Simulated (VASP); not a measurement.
# SnO2 (Cm) in VASP: a series of runs

Runs on SnO2. Level: PBE+D3(BJ). Tasks: single point.

Everything below comes from runs of VASP 6.6.1. Logs are shortened: lines on timing, memory, paths and dates and some standing lists are left out, and cuts for length are marked.

## (1) The cell of the first run

The structure is monoclinic, space group Cm (No. 8). The conventional cell has a = 5.607 Å, b = 3.237 Å, c = 4.680 Å, α = 90.00°, β = 113.54°, γ = 90.00°. Sn (site symmetry m) has 6 O at 2.00 to 2.18 Å within 2.6 Å. O (site symmetry m) has 3 Sn at 2.00 to 2.18 Å and 2 O at 2.68 Å within 2.7 Å. O (site symmetry m) has 3 Sn at 2.11 to 2.12 Å and 4 O at 2.68 to 2.89 Å within 2.9 Å.

## (2) Single point, PBE+D3(BJ) (atoms displaced along several vibrational modes)

Contents of INCAR:

```
SYSTEM = SnO2
PREC = Accurate
ENCUT = 520
EDIFF = 1E-6
ISMEAR = 0
SIGMA = 0.05
LREAL = .False.
LASPH = .True.
NELM = 80
ALGO = Normal
ISIF = 2
LWAVE = .False.
LCHARG = .True.
GGA = PE
IVDW = 12
LELF = .True.
LVHAR = .True.
NBANDS = 64
```

Contents of KPOINTS:

```
Automatic mesh
0
Gamma
  6 6 6
  0 0 0
```

Contents of POSCAR:

```
SnO2
1.0
    3.2373377712      1.8690778337      4.2908446647
   -3.2373377712      1.8690778337      4.2908446647
    0.0000000000     -3.7381556673      4.2908446647
Sn O
4 8
Direct
    0.8671831365      0.8635768186      0.8635768187
    0.3671900019      0.3635927356      0.8635854674
    0.3671900019      0.8635854672      0.3635927357
    0.8671877235      0.3635925679      0.3635925680
    0.0999958871      0.6317800918      0.6317801022
    0.5999552109      0.1317901177      0.6317657840
    0.5999552109      0.6317657736      0.1317901281
    0.6118177865      0.6066971317      0.6066971201
    0.0999876203      0.1317865139      0.1317865242
    0.1117855063      0.1066994004      0.6067107134
    0.1117855063      0.6067107249      0.1066993888
    0.6117679423      0.1066908916      0.1066908799
```

Potentials or basis: VASP PAW PBE potentials, release 64 (Sn_d, O).

Launch:

```bash
cat potpaw_PBE.64/Sn_d/POTCAR potpaw_PBE.64/O/POTCAR > POTCAR
mpirun -np 1 vasp_std > vasp.out
```

OUTCAR:

```text
SYSTEM = SnO2
   PREC = Accurate
   ENCUT = 520
   EDIFF = 1E-6
   ISMEAR = 0
   LREAL = .False.
   LASPH = .True.
   NELM = 80
   ISIF = 2
   GGA = PE
   IVDW = 12
 IVDW          = 12

 ion  position               nearest neighbor table
   1  0.867  0.864  0.864-   5 2.00  12 2.11  11 2.12  10 2.12   6 2.18   7 2.18   2 3.24   3 3.24
                             4 3.24   4 3.24   2 3.24   3 3.24
   2  0.367  0.364  0.864-   6 2.00  11 2.11  12 2.12   8 2.12   5 2.18   9 2.18   3 3.24   4 3.24
                             1 3.24   1 3.24   4 3.24   3 3.24
   3  0.367  0.864  0.364-   7 2.00  10 2.11  12 2.12   8 2.12   5 2.18   9 2.18   2 3.24   4 3.24
                             1 3.24   1 3.24   4 3.24   2 3.24
   4  0.867  0.364  0.364-   9 2.00   8 2.11  10 2.12  11 2.12   7 2.18   6 2.18   3 3.24   2 3.24
                             1 3.24   1 3.24   2 3.24   3 3.24
   5  0.100  0.632  0.632-   1 2.00   2 2.18   3 2.18
   6  0.600  0.132  0.632-   2 2.00   4 2.18   1 2.18
   7  0.600  0.632  0.132-   3 2.00   4 2.18   1 2.18
   8  0.612  0.607  0.607-   4 2.11   3 2.12   2 2.12
   9  0.100  0.132  0.132-   4 2.00   3 2.18   2 2.18
  10  0.112  0.107  0.607-   3 2.11   1 2.12   4 2.12
  11  0.112  0.607  0.107-   2 2.11   1 2.12   4 2.12
  12  0.612  0.107  0.107-   1 2.11   2 2.12   3 2.12

  LATTYP: Found a trigonal (rhomboedric) cell.
 ALAT       =     5.6907957027
 COS(alpha) =     0.3527679204

  Lattice vectors:

 A1 = (   3.2373377712,   1.8690778337,   4.2908446647)
 A2 = (  -3.2373377712,   1.8690778337,   4.2908446647)
 A3 = (   0.0000000000,  -3.7381556673,   4.2908446647)

Analysis of symmetry for initial positions (statically):
=====================================================================
 Subroutine PRICEL returns:
 Original cell was already a primitive cell.

 Routine SETGRP: Setting up the symmetry group for a
 trigonal (rhombohedral) supercell.

 Subroutine GETGRP returns: Found  2 space group operations
 (whereof  2 operations were pure point group operations)
 out of a pool of 12 trial point group operations.

The static configuration has the point symmetry C_1h.

Analysis of symmetry for dynamics (positions and initial velocities):
=====================================================================
 Subroutine PRICEL returns:
 Original cell was already a primitive cell.

 Routine SETGRP: Setting up the symmetry group for a
 trigonal (rhombohedral) supercell.

 Subroutine GETGRP returns: Found  2 space group operations
 (whereof  2 operations were pure point group operations)
 out of a pool of 12 trial point group operations.

The dynamic configuration has the point symmetry C_1h.

 Subroutine INISYM returns: Found  2 space group operations
 (whereof  2 operations are pure point group operations),
 and found     1 'primitive' translations

----------------------------------------------------------------------------------------

                                     Primitive cell

  volume of cell :     155.7792

  direct lattice vectors                    reciprocal lattice vectors
     3.237337771  1.869077834  4.290844665     0.154447894  0.089170533  0.077684782
    -3.237337771  1.869077834  4.290844665    -0.154447894  0.089170533  0.077684782
     0.000000000 -3.738155667  4.290844665     0.000000000 -0.178341066  0.077684782

  length of vectors
     5.690795703  5.690795703  5.690795703     0.194526248  0.194526248  0.194526248

  position of ions in fractional coordinates (direct lattice)
     0.867183137  0.863576819  0.863576819
     0.367190002  0.363592736  0.863585467
     0.367190002  0.863585467  0.363592736
     0.867187724  0.363592568  0.363592568
     0.099995887  0.631780092  0.631780102
     0.599955211  0.131790118  0.631765784
     0.599955211  0.631765774  0.131790128
     0.611817786  0.606697132  0.606697120
     0.099987620  0.131786514  0.131786524
     0.111785506  0.106699400  0.606710713
     0.111785506  0.606710725  0.106699389
     0.611767942  0.106690892  0.106690880

  ion indices of the primitive-cell ions
   primitive index   ion index
                 1           1
                 2           2
                 3           3
                 4           4
                 5           5
                 6           6
                 7           7
                 8           8
                 9           9
                10          10
                11          11
                12          12

----------------------------------------------------------------------------------------

 KPOINTS: Automatic mesh

Automatic generation of k-mesh.
 Grid dimensions read from file:
 generate k-points for:    6    6    6

 Generating k-lattice:

  Cartesian coordinates                     Fractional coordinates (reciprocal lattice)
     0.025741316  0.014861756  0.012947464     0.166666667  0.000000000  0.000000000
    -0.025741316  0.014861756  0.012947464     0.000000000  0.166666667  0.000000000
     0.000000000 -0.029723511  0.012947464     0.000000000  0.000000000  0.166666667

  Length of vectors
     0.032421041  0.032421041  0.032421041

  Shift w.r.t. Gamma in fractional coordinates (k-lattice)
     0.000000000  0.000000000  0.000000000

 Subroutine IBZKPT returns following result:
 ===========================================

 Found     68 irreducible k-points:

 Following reciprocal coordinates:
            Coordinates               Weight
  0.000000  0.000000  0.000000      1.000000
  0.166667 -0.000000  0.000000      2.000000
 -0.000000  0.166667  0.000000      4.000000
  0.333333  0.000000  0.000000      2.000000
  0.000000  0.333333  0.000000      4.000000
  0.500000  0.000000 -0.000000      1.000000
[... 16 lines left out ...]
  0.500000  0.333333  0.000000      4.000000
  0.000000  0.500000  0.333333      4.000000
 [... further k-points ...]
   k-points           NKPTS =     68   k-points in BZ     NKDIM =     68   number of bands    NBANDS=     64
   number of dos      NEDOS =    301   number of ions     NIONS =     12
   total plane-waves  NPLWV =  74088
   dimension x,y,z NGX =    42 NGY =   42 NGZ =   42
   dimension x,y,z NGXF=    84 NGYF=   84 NGZF=   84
   ions per type =               4   8
   NGX,Y,Z   is equivalent  to a cutoff of  12.27, 12.27, 12.27 a.u.
   NGXF,Y,Z  is equivalent  to a cutoff of  24.54, 24.54, 24.54 a.u.
 SYSTEM =  SnO2
   PREC   = accura    normal or accurate (medium, high low for compatibility)
   ISTART =      0    job   : 0-new  1-cont  2-samecut
   ICHARG =      2    charge: 1-file 2-atom 10-const
   ISPIN  =      1    spin polarized calculation?
   LNONCOLLINEAR =      F non collinear calculations
   LSORBIT =      F    spin-orbit coupling
   LASPH  =      T    aspherical Exc in radial PAW
   ENCUT  =  520.0 eV  38.22 Ry    6.18 a.u.  10.58 10.58 10.58*2*pi/ulx,y,z
   NELM   =     80;   NELMIN=  2; NELMDL= -5     # of ELM steps
   EDIFF  = 0.1E-05   stopping-criterion for ELM
   LREAL  =      F    real-space projection
   EDIFFG = 0.1E-04   stopping-criterion for IOM
   NSW    =      0    number of steps for IOM
   IBRION =     -1    ionic relax: 0-MD 1-quasi-New 2-CG
   NFREE  =      0    steps in history (QN), initial steepest desc. (CG)
   ISIF   =      2    stress and relaxation
   ISYM   =      2    0-nonsym 1-usesym 2-fastsym
   POTIM  = 0.5000    time-step for ionic-motion
   TEBEG  =    0.0;   TEEND  =   0.0 temperature during run
   PSTRESS=    0.0 pullay stress
   NELECT =     104.0000    total number of electrons
   NUPDOWN=      -1.0000    fix difference up-down
   EMIN   =  10.00;   EMAX   =-10.00  energy-range for DOS
   EFERMI =   0.00;   METHOD = LEGACY
   ISMEAR =     0;   SIGMA  =   0.05  broadening in eV -4-tet -1-fermi 0-gaus
   EFERMI_NEDOS =   21; number of points for ismear=-14 and -15
   IALGO  =     38    algorithm
   IMIX   =      4    mixing-type and parameters
     AMIX     =   0.40;   BMIX     =  1.00
     AMIX_MAG =   1.60;   BMIX_MAG =  1.00
  volume/ion in A,a.u.               =      12.98        87.60
  Fermi-wavevector in a.u.,A,eV,Ry     =   1.430813  2.703844 27.854188  2.047225
  Thomas-Fermi vector in A             =   2.550617
   LORBIT       =      0    0 simple, 1 ext, 2 COOP (PROOUT), +10 PAW based schemes
   GGA     = PE    functional components
   LHFCALC =     F    Hartree Fock is set to
   AEXX    =    0.0000 exact exchange contribution
   IVDW    =    12    specifies the selected vdW correction
   LEPSILON=     F    determine dielectric tensor
   LRPA    =     F    only Hartree local field effects (RPA)
 non-spin polarized calculation
 Gauss-broadening in eV      SIGMA  =   0.05
  energy-cutoff  :      520.00
  volume of cell :      155.78
 maximum number of plane-waves:      4212
   NGX = 21   NGY = 21   NGZ = 21

 number of electron     104.0000001 magnetization

 Free energy of the ion-electron system (eV)
  ---------------------------------------------------
  ext. energy  EPLUGINS =         0.00000000
  ---------------------------------------------------
  free energy    TOTEN  =       -72.27629670 eV

  energy without entropy =      -72.27629670  energy(sigma->0) =      -72.27629670

 E-fermi :   5.1339     XC(G=0): -10.7292

 val. band max:        4.8778341166   @ k =   0.0000   0.0000   0.0000
 cond. band min:       6.4151260527   @ k =   0.0000   0.0000   0.0000
 fundamental gap:      1.5372919361
 Fermi energy:         5.1339400561

 k-point     1 :       0.0000    0.0000    0.0000
  band No.  band energies     occupation
      1     -15.9860      2.00000
      2     -15.9623      2.00000
      3     -15.9620      2.00000
      4     -15.4269      2.00000
      5     -15.1867      2.00000
      6     -15.1433      2.00000
[... 1597 lines left out ...]
     63      14.3654      0.00000
     64      14.5686      0.00000

 [... further k-points ...]

------------------------ aborting loop because EDIFF is reached ----------------------------------------

 Edisp (eV)   -2.41275

 E8    (eV) :    -0.9593

  FORCE on cell =-STRESS in cart. coord.  units (eV):
  Direction    XX          YY          ZZ          XY          YZ          ZX
  --------------------------------------------------------------------------------------
  -------------------------------------------------------------------------------------
  Total       2.58245     1.40370     1.58492     1.02083    -3.24201    -5.61532
  in kB      26.56032    14.43694    16.30083    10.49915   -33.34378   -57.75314
  external pressure =       19.10 kB  Pullay stress =        0.00 kB

 VOLUME and BASIS-vectors are now :
 -----------------------------------------------------------------------------
  energy-cutoff  :      520.00
  volume of cell :      155.78
      direct lattice vectors                 reciprocal lattice vectors
     3.237337771  1.869077834  4.290844665     0.154447894  0.089170533  0.077684782
    -3.237337771  1.869077834  4.290844665    -0.154447894  0.089170533  0.077684782
     0.000000000 -3.738155667  4.290844665     0.000000000 -0.178341066  0.077684782

 POSITION                                       TOTAL-FORCE (eV/Angst)
 -----------------------------------------------------------------------------------
      0.01167      0.00674     11.13190        -1.047494     -0.604771      0.257957
      0.01165     -1.86233      6.84119        -1.045718     -0.604234      0.257871
     -1.60700      0.94125      6.84119        -1.046141     -0.603501      0.257871
      1.63031      0.94126      6.84121        -1.045271     -0.603488      0.257109
     -1.72157     -0.99395      5.85081         1.320036      0.762123     -0.345075
      1.51561     -0.99395      5.85061         1.320627      0.762083     -0.343470
     -0.10298      1.80953      5.85061         1.320297      0.762655     -0.343470
      0.01658      0.00957      7.83170        -0.274852     -0.158686      0.086317
     -0.10294     -0.05943      1.55998         1.319242      0.761665     -0.344675
      0.01647     -1.85961      3.54079        -0.273906     -0.158350      0.085951
     -1.60224      0.94407      3.54079        -0.274088     -0.158034      0.085951
      1.63511      0.94403      3.54059        -0.272732     -0.157462      0.087661
 -----------------------------------------------------------------------------------
    total drift:                               -0.000383     -0.000235     -0.000284

  FREE ENERGIE OF THE ION-ELECTRON SYSTEM (eV)
  ---------------------------------------------------
  free  energy   TOTEN  =       -74.6890470705 eV

  energy  without entropy=      -74.6890470705  energy(sigma->0) =      -74.68904707
```

Run time: 6.8 min. Hardware: 1 thread of Intel Xeon 6975P-C (Granite Rapids), shared host; peak memory 0.57 GiB.

Results:

```
Free energy                : -74.6890 eV
Pressure                   : 1.9 GPa
Largest force              : 1.563 eV/Å
Band gap on the k mesh     : 1.54 eV
Dispersion energy per atom : -0.201 eV
```

Forces in eV/Å, atoms in the order of the input:
```
Sn  -1.047 -0.605  0.258
Sn  -1.046 -0.604  0.258
Sn  -1.046 -0.604  0.258
Sn  -1.045 -0.603  0.257
O    1.320  0.762 -0.345
O    1.321  0.762 -0.343
O    1.320  0.763 -0.343
O   -0.275 -0.159  0.086
O    1.319  0.762 -0.345
O   -0.274 -0.158  0.086
O   -0.274 -0.158  0.086
O   -0.273 -0.157  0.088
```

Levels at points of the mesh, in eV from the valence-band top:
```
           k point  band 49  band 50  band 51  band 52  band 53  band 54  band 55  band 56
(0.00, 0.00, 0.00)    -0.15     0.00     0.00     0.00     1.54     4.68     4.68     5.03
(0.50, 0.00, 0.00)    -0.30    -0.30    -0.12    -0.12     4.18     4.18     5.48     5.48
(0.00, 0.50, 0.00)    -0.45    -0.45    -0.04    -0.04     3.98     3.99     5.58     5.58
(0.50, 0.50, 0.00)    -0.57    -0.57    -0.13    -0.13     4.40     4.40     5.60     5.60
(0.00, 0.50, 0.50)    -0.59    -0.59    -0.21    -0.21     4.57     4.57     5.42     5.42
(0.50, 0.50, 0.50)    -0.91    -0.90    -0.88    -0.88     3.45     5.15     5.15     5.57
```

Caveat: the cell differs from its parent crystal (atoms displaced along several vibrational modes); spin-orbit coupling is left out, which moves the levels of the heavy elements; forces of over 1 eV/Å act on the atoms, so gaps and moduli don't describe the material at rest.

## (3) Single point, PBE+D3(BJ) (atoms displaced along several vibrational modes)

Contents of INCAR:

```
PREC = Accurate
ENCUT = 520
EDIFF = 1E-6
ISMEAR = 0
SIGMA = 0.05
LREAL = False
LASPH = True
NELM = 60
ALGO = Normal
ISIF = 2
LWAVE = False
LCHARG = False
GGA = PE
IVDW = 12
NBANDS = 64
```

Contents of KPOINTS:

```
regular mesh
0
Gamma
  6 6 6
```

Contents of POSCAR:

```
SnO2
1.0
    3.2373377715      1.8690778339      4.2908446674
   -3.2373377715      1.8690778339      4.2908446674
    0.0000000000     -3.7381556677      4.2908446674
Sn O
4 8
Direct
    0.8623667916      0.8659849910      0.8659849909
    0.3623995303      0.3659847284      0.8659900804
    0.3623995303      0.8659900806      0.3659847282
    0.8623784963      0.3659910475      0.3659910474
    0.1177825868      0.6228498164      0.6228498280
    0.6177912495      0.1228967672      0.6228600208
    0.6177912495      0.6228600092      0.1228967788
    0.6295843613      0.5978138444      0.5978138341
    0.1177908760      0.1228848852      0.1228848968
    0.1296160906      0.0977680024      0.5978009793
    0.1296160906      0.5978009896      0.0977679921
    0.6295874124      0.0977917031      0.0977916928
```

Potentials or basis: VASP PAW PBE potentials, release 64 (Sn_d, O).

Launch:

```bash
cat potpaw_PBE.64/Sn_d/POTCAR potpaw_PBE.64/O/POTCAR > POTCAR
mpirun -np 1 vasp_std > vasp.out
```

Run time: 6.1 min. Hardware: 1 thread of Intel Xeon 6975P-C (Granite Rapids), shared host; peak memory 0.56 GiB.

The run converged. Its results:

```
Free energy                : -74.6891 eV
Pressure                   : 1.9 GPa
Largest force              : 1.565 eV/Å
Band gap on the k mesh     : 1.54 eV
Dispersion energy per atom : -0.201 eV
```

Forces in eV/Å, atoms in the order of the input:
```
Sn   1.050  0.606 -0.258
Sn   1.044  0.605 -0.259
Sn   1.046  0.602 -0.259
Sn   1.048  0.605 -0.255
O    0.273  0.158 -0.084
O    0.274  0.157 -0.087
O    0.273  0.159 -0.087
O   -1.318 -0.761  0.343
O    0.274  0.158 -0.087
O   -1.322 -0.763  0.344
O   -1.322 -0.763  0.344
O   -1.319 -0.762  0.345
```

Stress tensor (GPa, compression positive):
```
 2.66  1.05 -5.77
 1.05  1.44 -3.33
-5.77 -3.33  1.63
```

Levels at points of the mesh, in eV from the valence-band top:
| k point | band 50 | band 51 | band 52 | band 53 | band 54 | band 55 |
| --- | --- | --- | --- | --- | --- | --- |
| (0.00, 0.00, 0.00) | 0.00 | 0.00 | 0.00 | 1.54 | 4.68 | 4.68 |
| (0.50, 0.00, 0.00) | -0.30 | -0.12 | -0.12 | 4.18 | 4.18 | 5.48 |
| (0.00, 0.50, 0.00) | -0.45 | -0.04 | -0.04 | 3.98 | 3.98 | 5.58 |
| (0.50, 0.50, 0.00) | -0.57 | -0.13 | -0.13 | 4.40 | 4.40 | 5.60 |
| (0.00, 0.50, 0.50) | -0.59 | -0.21 | -0.21 | 4.57 | 4.57 | 5.42 |
| (0.50, 0.50, 0.50) | -0.90 | -0.88 | -0.88 | 3.45 | 5.14 | 5.15 |

Caveat: the cell differs from its parent crystal (atoms displaced along several vibrational modes); spin-orbit coupling is left out, which moves the levels of the heavy elements; forces of over 1 eV/Å act on the atoms, so gaps and moduli don't describe the material at rest.
